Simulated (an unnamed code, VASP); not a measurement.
**Two plane-wave programs on AlGaN2**

Contents of POSCAR:

```
AlGaN2
1.0
    2.7708838915      0.0000000000      0.0000000000
    0.0000000000      2.7708838915      0.0000000000
    0.0000000000      0.0000000000      4.3710954545
Al N Ga
1 2 1
Direct
    0.0000000000      0.0000000000      0.0000000000
    0.0000000000      0.0000000000      0.5000000000
    0.5000000000      0.5000000000      0.0000000000
    0.5000000000      0.5000000000      0.5000000000
```

INCAR.step1

```
SYSTEM = AlGaN2
PREC = Accurate
ENCUT = 520
EDIFF = 1E-5
ISMEAR = 0
SIGMA = 0.01
LREAL = .False.
LASPH = .True.
NELM = 100
ALGO = Normal
ISIF = 2
LWAVE = .True.
NBANDS = 21
GGA = PE
```

The input INCAR.step2:

```
SYSTEM = AlGaN2
PREC = Accurate
ENCUT = 520
EDIFF = 1E-6
ISMEAR = 0
SIGMA = 0.01
LREAL = .False.
LASPH = .True.
NELM = 100
ALGO = Normal
ISIF = 2
LWAVE = .False.
LCHARG = .True.
GGA = PE
LHFCALC = .True.
HFSCREEN = 0.2079
PRECFOCK = Normal
LELF = .True.
LVHAR = .True.
NBANDS = 21
ISTART = 1
```

File KPOINTS:

```
Automatic mesh
0
Gamma
  6 6 4
  0 0 0
```

Input for the unnamed code:

```yaml
crystal:
  lattice:
    - [2.7708838915, 0.0, 0.0]
    - [0.0, 2.7708838915, 0.0]
    - [0.0, 0.0, 4.3710954545]
  atoms:
    - { symbol: Al, position: [0.0, 0.0, 0.0] }
    - { symbol: "N", position: [0.0, 0.0, 0.5] }
    - { symbol: Ga, position: [0.5, 0.5, 0.5] }
    - { symbol: "N", position: [0.5, 0.5, 0.0] }
kpoints:
  mp_grid: { grid: [6, 6, 4] }
  band_path:
    path:
      - [0.0, 0.0, 0.0]
      - [0.0, 0.5, 0.0]
      - [0.5, 0.5, 0.0]
      - [0.0, 0.0, 0.5]
      - [0.0, 0.5, 0.5]
      - [0.5, 0.5, 0.5]
    npoints: 1
hamiltonian:
  xc: hse06
scf:
  occupations: { method: fixed }
  n_extra_bands: 5
output:
  forces: true
  stress: true
  eigenvalues: true
```

Change from the starting cell: epitaxial_xy strain -5.2%.

Alike in both runs: task single point; functional HSE06; k mesh 6 × 6 × 4; no spin polarisation.

|  | VASP | unnamed code |
| --- | --- | --- |
| version | VASP 6.6.1 | unnamed code |
| potentials or method | VASP PAW PBE potentials, release 64 (Al, N, Ga_d) | plane waves, PAW |
| plane-wave cutoff (eV) | 520 | 420 |
| occupations | gaussian, width 0.01 eV | fixed |
| valence electrons in the cell | 26 | 26 |

```tsv
	VASP	unnamed code	unnamed code less VASP
gap on the k mesh at the Fermi level (eV)	2.38	2.40	+0.012
pressure (GPa)	20.1	19.5	-0.54
```

The unnamed code's warnings: stress exchange threshold loose, stress scf threshold loose.
